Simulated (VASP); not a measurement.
# CoSi2 (I4mm) in VASP: further runs

CoSi2 is run at these levels: PBEsol; tasks: single point.

Everything below comes from runs of VASP 6.6.1. Logs are shortened: lines on timing, memory, paths and dates and some standing lists are left out, and cuts for length are marked.

**1. The cell of the first run**

It takes space group I4mm (No. 107, tetragonal). The conventional cell has a = 3.757 Å, b = 3.757 Å, c = 5.313 Å, α = 90.00°, β = 90.00°, γ = 90.00°. Within 3.0 Å of Co (site symmetry 4mm) lie 8 Si at 2.24 to 2.36 Å. Si (site symmetry 2mm) has 4 Co at 2.24 to 2.36 Å and 6 Si at 2.66 Å within 3.0 Å.

**2. Single point, PBEsol (all Si atoms moved -0.100 Å, as atom 2 along Cartesian [0 1 0])**

The input, INCAR:

```
SYSTEM = CoSi2
PREC = Accurate ; ENCUT = 520
EDIFF = 1E-6 ; ISMEAR = 0
SIGMA = 0.15 ; LREAL = .FALSE.
LASPH = .TRUE. ; NELM = 100
ALGO = Normal ; ISIF = 2
LWAVE = .FALSE. ; LCHARG = .FALSE.
GGA = PS ; NBANDS = 16
```

The input, KPOINTS:

```
Automatic mesh
0
G
  16 16 16
  0 0 0
```

The input, POSCAR:

```
CoSi2
1.0
    0.0000000000      2.6562539720      2.6562539720
    2.6562539720      0.0000000000      2.6562539720
    2.6562539720      2.6562539720      0.0000000000
Co Si
1 2
Direct
    0.0000000000      0.0000000000      0.0000000000
    0.2311764987      0.2688235013      0.2311764987
    0.7311764987      0.7688235013      0.7311764987
```

Potentials or basis: VASP PAW PBE potentials, release 64 (Co, Si).

Command:

```console
> cat potpaw_PBE.64/Co/POTCAR potpaw_PBE.64/Si/POTCAR > POTCAR
> mpirun -np 1 vasp_std > vasp.out
```

OUTCAR:

```text
SYSTEM = CoSi2
   PREC = Accurate
   ENCUT = 520
   EDIFF = 1E-6
   ISMEAR = 0
   LREAL = .FALSE.
   LASPH = .TRUE.
   NELM = 100
   ISIF = 2
   GGA = PS

 ion  position               nearest neighbor table
   1  0.000  0.000  0.000-   2 2.24   2 2.24   3 2.24   3 2.24   2 2.36   2 2.36   3 2.36   3 2.36

   2  0.231  0.269  0.231-   1 2.24   1 2.24   1 2.36   1 2.36   3 2.66   3 2.66   3 2.66   3 2.66
                             3 2.66   3 2.66
   3  0.731  0.769  0.731-   1 2.24   1 2.24   1 2.36   1 2.36   2 2.66   2 2.66   2 2.66   2 2.66
                             2 2.66   2 2.66

  LATTYP: Found a face centered cubic cell.
 ALAT       =     5.3125079440

  Lattice vectors:

 A1 = (   0.0000000000,   2.6562539720,   2.6562539720)
 A2 = (   2.6562539720,   0.0000000000,   2.6562539720)
 A3 = (   2.6562539720,   2.6562539720,   0.0000000000)

Analysis of symmetry for initial positions (statically):
=====================================================================
 Subroutine PRICEL returns:
 Original cell was already a primitive cell.

 Routine SETGRP: Setting up the symmetry group for a
 face centered cubic supercell.

 Subroutine GETGRP returns: Found  8 space group operations
 (whereof  8 operations were pure point group operations)
 out of a pool of 48 trial point group operations.

The static configuration has the point symmetry C_4v.

Analysis of symmetry for dynamics (positions and initial velocities):
=====================================================================
 Subroutine PRICEL returns:
 Original cell was already a primitive cell.

 Routine SETGRP: Setting up the symmetry group for a
 face centered cubic supercell.

 Subroutine GETGRP returns: Found  8 space group operations
 (whereof  8 operations were pure point group operations)
 out of a pool of 48 trial point group operations.

The dynamic configuration has the point symmetry C_4v.

 Subroutine INISYM returns: Found  8 space group operations
 (whereof  8 operations are pure point group operations),
 and found     1 'primitive' translations

----------------------------------------------------------------------------------------

                                     Primitive cell

  volume of cell :      37.4834

  direct lattice vectors                    reciprocal lattice vectors
     0.000000000  2.656253972  2.656253972    -0.188235013  0.188235013  0.188235013
[... 89 lines left out ...]
   LREAL  =      F    real-space projection
   EDIFFG = 0.1E-04   stopping-criterion for IOM
   NSW    =      0    number of steps for IOM
   IBRION =     -1    ionic relax: 0-MD 1-quasi-New 2-CG
   NFREE  =      0    steps in history (QN), initial steepest desc. (CG)
   ISIF   =      2    stress and relaxation
   ISYM   =      2    0-nonsym 1-usesym 2-fastsym
   POTIM  = 0.5000    time-step for ionic-motion
   TEBEG  =    0.0;   TEEND  =   0.0 temperature during run
   PSTRESS=    0.0 pullay stress
   NELECT =      17.0000    total number of electrons
   NUPDOWN=      -1.0000    fix difference up-down
   EMIN   =  10.00;   EMAX   =-10.00  energy-range for DOS
   EFERMI =   0.00;   METHOD = LEGACY
   ISMEAR =     0;   SIGMA  =   0.15  broadening in eV -4-tet -1-fermi 0-gaus
   EFERMI_NEDOS =   21; number of points for ismear=-14 and -15
   IALGO  =     38    algorithm
   IMIX   =      4    mixing-type and parameters
     AMIX     =   0.40;   BMIX     =  1.00
     AMIX_MAG =   1.60;   BMIX_MAG =  1.00
  volume/ion in A,a.u.               =      12.49        84.32
  Fermi-wavevector in a.u.,A,eV,Ry     =   1.257800  2.376897 21.525240  1.582060
  Thomas-Fermi vector in A             =   2.391441
   LORBIT       =      0    0 simple, 1 ext, 2 COOP (PROOUT), +10 PAW based schemes
   GGA     = PS    functional components
   LHFCALC =     F    Hartree Fock is set to
   AEXX    =    0.0000 exact exchange contribution
   IVDW    =     0    specifies the selected vdW correction
   LEPSILON=     F    determine dielectric tensor
   LRPA    =     F    only Hartree local field effects (RPA)
 non-spin polarized calculation
 Gauss-broadening in eV      SIGMA  =   0.15
  energy-cutoff  :      520.00
  volume of cell :       37.48
 maximum number of plane-waves:      1036
   NGX = 13   NGY = 13   NGZ = 13

 number of electron      17.0000005 magnetization

 Free energy of the ion-electron system (eV)
  ---------------------------------------------------
  ext. energy  EPLUGINS =         0.00000000
  ---------------------------------------------------
  free energy    TOTEN  =       -20.92421514 eV

  energy without entropy =      -20.91300143  energy(sigma->0) =      -20.91860829

 E-fermi :  10.3224     XC(G=0): -11.9662

 val. band max:       10.3207197868   @ k =   0.2500   0.0625   0.3750
 cond. band min:      10.3374171708   @ k =  -0.3750   0.1250   0.0000
 fundamental gap:      0.0166973840
 Fermi energy:        10.3223789536

 k-point     1 :       0.0000    0.0000    0.0000
  band No.  band energies     occupation
      1      -2.9791      2.00000
      2       6.1174      2.00000
      3       6.1419      2.00000
      4       6.1419      2.00000
      5       8.3206      2.00000
      6       8.3324      2.00000
[... 433 lines left out ...]
      3       6.5341      2.00000
      4       6.6234      2.00000
      5       7.9446      2.00000
      6       8.4769      2.00000
[... 8 lines left out ...]
     15      20.8495      0.00000
     16      21.4396      0.00000

 [... further k-points ...]

------------------------ aborting loop because EDIFF is reached ----------------------------------------

  FORCE on cell =-STRESS in cart. coord.  units (eV):
  Direction    XX          YY          ZZ          XY          YZ          ZX
  --------------------------------------------------------------------------------------
  -------------------------------------------------------------------------------------
  Total        0.2480492      0.1302104      0.2480492      0.0000000      0.0000000      0.0000000
  in kB       10.6025332      5.5656715     10.6025332      0.0000000      0.0000000      0.0000000
  external PRESSURE =       8.9235793 kB  Pullay stress =       0.0000000 kB

 VOLUME and BASIS-vectors are now :
 -----------------------------------------------------------------------------
  energy-cutoff  :      520.00
  volume of cell :       37.48
      direct lattice vectors                 reciprocal lattice vectors
     0.000000000  2.656253972  2.656253972    -0.188235013  0.188235013  0.188235013
     2.656253972  0.000000000  2.656253972     0.188235013 -0.188235013  0.188235013
     2.656253972  2.656253972  0.000000000     0.188235013  0.188235013 -0.188235013

 POSITION                                       TOTAL-FORCE (eV/Angst)
 -----------------------------------------------------------------------------------
      0.00000      0.00000      0.00000         0.000000     -1.261213      0.000000
      1.32813      1.22813      1.32813         0.000000      0.630606      0.000000
      3.98438      3.88438      3.98438         0.000000      0.630606      0.000000
 -----------------------------------------------------------------------------------
    total drift:                               -0.000000     -0.000111     -0.000000

  FREE ENERGIE OF THE ION-ELECTRON SYSTEM (eV)
  ---------------------------------------------------
  free  energy   TOTEN  =       -20.9242151441 eV

  energy  without entropy=      -20.9130014284  energy(sigma->0) =      -20.91860829
```

OSZICAR:

```text
N       E                     dE             d eps       ncg     rms          rms(c)
DAV:   1     0.589837078921E+02    0.58984E+02   -0.68213E+03 11256   0.102E+03
DAV:   2    -0.193557458394E+02   -0.78339E+02   -0.69761E+02 12472   0.203E+02
DAV:   3    -0.224927154321E+02   -0.31370E+01   -0.30807E+01 14584   0.450E+01
DAV:   4    -0.225471257343E+02   -0.54410E-01   -0.54385E-01 13464   0.565E+00
DAV:   5    -0.225487885142E+02   -0.16628E-02   -0.16627E-02 14704   0.102E+00    0.154E+01
DAV:   6    -0.260958045489E+02   -0.35470E+01   -0.25906E+01 11848   0.106E+02    0.175E+01
DAV:   7    -0.209761414636E+02    0.51197E+01   -0.11547E+01 14104   0.830E+01    0.344E+00
DAV:   8    -0.209610712673E+02    0.15070E-01   -0.76789E-01 13488   0.560E+00    0.191E+00
DAV:   9    -0.209247137821E+02    0.36357E-01   -0.88593E-02 13464   0.555E+00    0.494E-01
DAV:  10    -0.209243766564E+02    0.33713E-03   -0.66154E-03 15952   0.126E+00    0.131E-01
DAV:  11    -0.209242043068E+02    0.17235E-03   -0.76789E-04 15304   0.502E-01    0.406E-02
DAV:  12    -0.209242170672E+02   -0.12760E-04   -0.47840E-05 12928   0.486E-02    0.142E-02
DAV:  13    -0.209242150239E+02    0.20433E-05   -0.45091E-06 15208   0.369E-02    0.601E-03
DAV:  14    -0.209242151441E+02   -0.12021E-06   -0.64398E-07  7080   0.921E-03
   1 F= -.20924215E+02 E0= -.20918608E+02  d E =-.112137E-01
```

It took 4.5 min on 1 thread of Intel Xeon 8259CL, shared host; peak memory 0.32 GiB.

Results:

```yaml
Free_energy: -20.9242 eV
Pressure: 0.9 GPa
Largest_force: 1.261 eV/Å
Band_gap_on_the_k_mesh: zero (an odd number of electrons rules out a gap without spin polarisation)
```

Forces on the atoms (eV/Å):
```
Co   0.000 -1.261  0.000
Si   0.000  0.631  0.000
Si   0.000  0.631  0.000
```

Levels at points of the mesh, in eV from the Fermi level:
| k point | band 7 | band 8 | band 9 | band 10 | band 11 | band 12 |
| --- | --- | --- | --- | --- | --- | --- |
| (0.00, 0.00, 0.00) | 1.01 | 3.23 | 3.23 | 3.47 | 3.58 | 3.73 |
| (0.50, 0.00, 0.00) | -1.71 | -0.44 | -0.42 | 2.63 | 3.50 | 3.61 |
| (0.50, 0.50, 0.00) | -2.03 | -1.98 | -1.39 | 1.68 | 2.89 | 8.61 |
| (0.50, 0.00, 0.50) | -2.01 | -1.97 | -1.40 | 1.67 | 2.88 | 8.65 |

Caveat: the cell differs from its parent crystal (all Si atoms moved -0.100 Å, as atom 2 along Cartesian [0 1 0]); the PAW data sets were made with another functional, which shifts forces and pressure a little; the run has no spin polarisation.

**3. Single point, PBEsol (all Si atoms moved +0.050 Å, as atom 2 along Cartesian [0 1 0])**

The input, INCAR:

```
SYSTEM = CoSi2
ALGO = Normal
EDIFF = 1E-6
ENCUT = 520
GGA = PS
ISIF = 2
ISMEAR = 0
LASPH = .True.
LCHARG = .False.
LREAL = .False.
LWAVE = .False.
NBANDS = 16
NELM = 100
PREC = Accurate
SIGMA = 0.15
```

The input, KPOINTS:

```
k-points
0
Gamma
  16 16 16
  0 0 0
```

The input, POSCAR:

```
CoSi2
1.0
    0.0000000000      2.6562539720      2.6562539720
    2.6562539720      0.0000000000      2.6562539720
    2.6562539720      2.6562539720      0.0000000000
Co Si
1 2
Direct
    0.0000000000      0.0000000000      0.0000000000
    0.2594117506      0.2405882494      0.2594117506
    0.7594117506      0.7405882494      0.7594117506
```

Potentials or basis: VASP PAW PBE potentials, release 64 (Co, Si).

Command:

```console
> cat potpaw_PBE.64/Co/POTCAR potpaw_PBE.64/Si/POTCAR > POTCAR
> mpirun -np 1 vasp_std > vasp.out
```

It took 4.2 min on 1 thread of Intel Xeon 8259CL, shared host; peak memory 0.32 GiB.

It converged, with:

| Quantity | Value |
| --- | --- |
| Free energy | -20.9715 eV |
| Pressure | 0.2 GPa |
| Largest force | 0.630 eV/Å |
| Band gap on the k mesh | zero (an odd number of electrons rules out a gap without spin polarisation) |

Forces on the atoms (eV/Å):
```
Co   0.000  0.630  0.000
Si   0.000 -0.315  0.000
Si   0.000 -0.315  0.000
```

Stress tensor (GPa, compression positive):
```
0.28 0.00 0.00
0.00 0.16 0.00
0.00 0.00 0.28
```

Levels at points of the mesh, in eV from the Fermi level:
```
           k point  band 7  band 8  band 9  band 10  band 11  band 12
(0.00, 0.00, 0.00)    1.04    3.36    3.36     3.45     3.55     3.62
(0.50, 0.00, 0.00)   -1.69   -0.46   -0.45     2.71     3.51     3.54
(0.50, 0.50, 0.00)   -2.03   -1.98   -1.38     1.69     2.90     8.62
(0.50, 0.00, 0.50)   -2.02   -1.98   -1.38     1.69     2.90     8.63
```

Caveat: the cell differs from its parent crystal (all Si atoms moved +0.050 Å, as atom 2 along Cartesian [0 1 0]); the PAW data sets were made with another functional, which shifts forces and pressure a little; the run has no spin polarisation.

**4. Single point, PBEsol (all Si atoms moved +0.075 Å, as atom 2 along Cartesian [0 1 0])**

The input, INCAR:

```
PREC     = Accurate       # precision mode
ENCUT    = 520            # plane-wave cutoff, eV
EDIFF    = 1E-6           # SCF threshold, eV
ISMEAR   = 0              # smearing method
SIGMA    = 0.15           # smearing width, eV
LREAL    = F              # projectors in reciprocal space
LASPH    = T              # aspherical terms in the spheres
NELM     = 100            # most SCF steps
ALGO     = Normal         # electronic algorithm
ISIF     = 2              # what is computed and relaxed
LWAVE    = F              # write WAVECAR
LCHARG   = F              # write CHGCAR
GGA      = PS             # functional
NBANDS   = 16             # bands
```

The input, KPOINTS:

```
regular mesh
0
Gamma
  16 16 16
```

The input, POSCAR:

```
CoSi2
1.0
    0.0000000000      2.6562539720      2.6562539720
    2.6562539720      0.0000000000      2.6562539720
    2.6562539720      2.6562539720      0.0000000000
Co Si
1 2
Direct
    0.0000000000      0.0000000000      0.0000000000
    0.2641176259      0.2358823741      0.2641176259
    0.7641176259      0.7358823741      0.7641176259
```

Potentials or basis: VASP PAW PBE potentials, release 64 (Co, Si).

Command:

```console
> cat potpaw_PBE.64/Co/POTCAR potpaw_PBE.64/Si/POTCAR > POTCAR
> mpirun -np 1 vasp_std > vasp.out
```

OUTCAR:

```text
PREC = Accurate
   ENCUT = 520
   EDIFF = 1E-6
   ISMEAR = 0
   LREAL = F
   LASPH = T
   NELM = 100
   ISIF = 2
   GGA = PS

 ion  position               nearest neighbor table
   1  0.000  0.000  0.000-   3 2.26   3 2.26   2 2.26   2 2.26   2 2.34   3 2.34   2 2.34   3 2.34

   2  0.264  0.236  0.264-   1 2.26   1 2.26   1 2.34   1 2.34   3 2.66   3 2.66   3 2.66   3 2.66
                             3 2.66   3 2.66
   3  0.764  0.736  0.764-   1 2.26   1 2.26   1 2.34   1 2.34   2 2.66   2 2.66   2 2.66   2 2.66
                             2 2.66   2 2.66

  LATTYP: Found a face centered cubic cell.
 ALAT       =     5.3125079440

  Lattice vectors:

 A1 = (   0.0000000000,   2.6562539720,   2.6562539720)
 A2 = (   2.6562539720,   0.0000000000,   2.6562539720)
 A3 = (   2.6562539720,   2.6562539720,   0.0000000000)

Analysis of symmetry for initial positions (statically):
=====================================================================
 Subroutine PRICEL returns:
 Original cell was already a primitive cell.

 Routine SETGRP: Setting up the symmetry group for a
 face centered cubic supercell.
[... 170 lines left out ...]

 val. band max:       10.3161860437   @ k =   0.2500   0.0625   0.3750
 cond. band min:      10.3292228322   @ k =  -0.3750   0.1250   0.0000
 fundamental gap:      0.0130367885
 Fermi energy:        10.3201431160

 k-point     1 :       0.0000    0.0000    0.0000
  band No.  band energies     occupation
      1      -2.9798      2.00000
      2       6.1262      2.00000
      3       6.1399      2.00000
      4       6.1399      2.00000
      5       8.3303      2.00000
      6       8.3368      2.00000
[... 433 lines left out ...]
      3       6.5366      2.00000
      4       6.6256      2.00000
      5       7.9501      2.00000
      6       8.5002      2.00000
[... 8 lines left out ...]
     15      20.8458      0.00000
     16      21.4365      0.00000

 [... further k-points ...]

------------------------ aborting loop because EDIFF is reached ----------------------------------------

  FORCE on cell =-STRESS in cart. coord.  units (eV):
  Direction    XX          YY          ZZ          XY          YZ          ZX
  --------------------------------------------------------------------------------------
  -------------------------------------------------------------------------------------
  Total        0.1410900      0.0750633      0.1410900      0.0000000      0.0000000      0.0000000
  in kB        6.0307031      3.2084817      6.0307031      0.0000000      0.0000000      0.0000000
  external PRESSURE =       5.0899626 kB  Pullay stress =       0.0000000 kB

 VOLUME and BASIS-vectors are now :
 -----------------------------------------------------------------------------
  energy-cutoff  :      520.00
  volume of cell :       37.48
      direct lattice vectors                 reciprocal lattice vectors
     0.000000000  2.656253972  2.656253972    -0.188235013  0.188235013  0.188235013
     2.656253972  0.000000000  2.656253972     0.188235013 -0.188235013  0.188235013
     2.656253972  2.656253972  0.000000000     0.188235013  0.188235013 -0.188235013

 POSITION                                       TOTAL-FORCE (eV/Angst)
 -----------------------------------------------------------------------------------
      0.00000      0.00000      0.00000         0.000000      0.945807      0.000000
      1.32813      1.40313      1.32813        -0.000000     -0.472904     -0.000000
      3.98438      4.05938      3.98438         0.000000     -0.472904      0.000000
 -----------------------------------------------------------------------------------
    total drift:                               -0.000000      0.000078     -0.000000

  FREE ENERGIE OF THE ION-ELECTRON SYSTEM (eV)
  ---------------------------------------------------
  free  energy   TOTEN  =       -20.9517970070 eV

  energy  without entropy=      -20.9405761788  energy(sigma->0) =      -20.94618659
```

stdout:

```text
POSCAR found type information on POSCAR CoSi
 POSCAR found :  2 types and       3 ions
 scaLAPACK will be used
 -----------------------------------------------------------------------------
|                                                                             |
|                                                                             |
|     You enforced a specific xc type in the INCAR file but a different       |
|     I HOPE YOU KNOW WHAT YOU ARE DOING!                                     |
|                                                                             |
 -----------------------------------------------------------------------------

 LDA part: xc-table for (Slater+PW92), standard interpolation
 POSCAR, INCAR and KPOINTS ok, starting setup
 FFT: planning ... GRIDC
 FFT: planning ... GRID_SOFT
 FFT: planning ... GRID
 WAVECAR not read
 entering main loop
```

Run time: 4.2 min. Hardware: 1 thread of Intel Xeon 8259CL, shared host; peak memory 0.32 GiB.

Results:

```
Free energy            : -20.9518 eV
Pressure               : 0.5 GPa
Largest force          : 0.946 eV/Å
Band gap on the k mesh : zero (an odd number of electrons rules out a gap without spin polarisation)
```

Forces in eV/Å, atoms in the order of the input:
```
Co   0.000  0.946  0.000
Si   0.000 -0.473  0.000
Si   0.000 -0.473  0.000
```

Levels at points of the mesh, in eV from the Fermi level:
```tsv
k point	band 6	band 7	band 8	band 9	band 10	band 11	band 12	band 13
(0.00, 0.00, 0.00)	-1.98	1.02	3.29	3.29	3.46	3.56	3.67	3.67
(0.50, 0.00, 0.00)	-1.72	-1.70	-0.45	-0.44	2.68	3.51	3.57	4.57
(0.50, 0.50, 0.00)	-2.05	-2.03	-1.98	-1.38	1.68	2.89	8.62	9.84
(0.50, 0.00, 0.50)	-2.02	-2.02	-1.98	-1.39	1.68	2.89	8.64	9.84
```

Caveat: the cell differs from its parent crystal (all Si atoms moved +0.075 Å, as atom 2 along Cartesian [0 1 0]); the PAW data sets were made with another functional, which shifts forces and pressure a little; the run has no spin polarisation. Spin polarisation is off, so any magnetic state and its effect on volume and gap are missing.

(Continued in part 2 of 2.)
